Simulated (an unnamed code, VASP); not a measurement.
**Two plane-wave programs on MgS**

```
Mg S
1.0
     3.69795    0.00000    0.00000
    -1.84897    3.20252    0.00000
     0.00000    0.00000   21.13561
Mg S
7 7
Direct
  0.00000 0.00000 0.00000
  0.33333 0.66667 0.14286
  0.66667 0.33333 0.28571
  0.00000 0.00000 0.42857
  0.66667 0.33333 0.57143
  0.00000 0.00000 0.71429
  0.66667 0.33333 0.85714
  0.66667 0.33333 0.07143
  0.00000 0.00000 0.21429
  0.33333 0.66667 0.35714
  0.33333 0.66667 0.50000
  0.33333 0.66667 0.64286
  0.33333 0.66667 0.78571
  0.33333 0.66667 0.92857
```

Alike in both runs: task relaxation of cell and atoms; functional PBE; k mesh 9 × 9 × 2; occupations gaussian, width 0.02 eV; no spin polarisation.

```csv
,VASP,unnamed code
version,VASP 6.6.1,unnamed code
potentials or method,"VASP PAW PBE potentials, release 64 (Mg, S)","scalar-relativistic, plane waves, PAW"
plane-wave cutoff (eV),600,420
valence electrons in the cell,56,112
```

```tsv
	VASP	unnamed code	unnamed code less VASP
gap on the k mesh at the Fermi level, each at its own relaxed structure (eV)	1.82	1.84	+0.016
relaxed volume (Å³/atom)	18.27	18.33	+0.064
```

VASP's potentials hold 56 valence electrons a cell and the unnamed code's 112, so a difference there can come from the potentials and not from the codes.

How long it took:

- unnamed code: 129 s of wall time on 1 thread of an Arm Neoverse V1, started by `dft run input.yaml --threads 1 --pin off --max-ram 2560MiB --backend cpu --events-out ev --progress --plain --runs-dir out`.

Each time is that of a single run on a host shared with other jobs, which can slow it. The unnamed code's time covers its whole relaxation, of 5 steps. The unnamed code was a development build. These times show the scale of the cost.
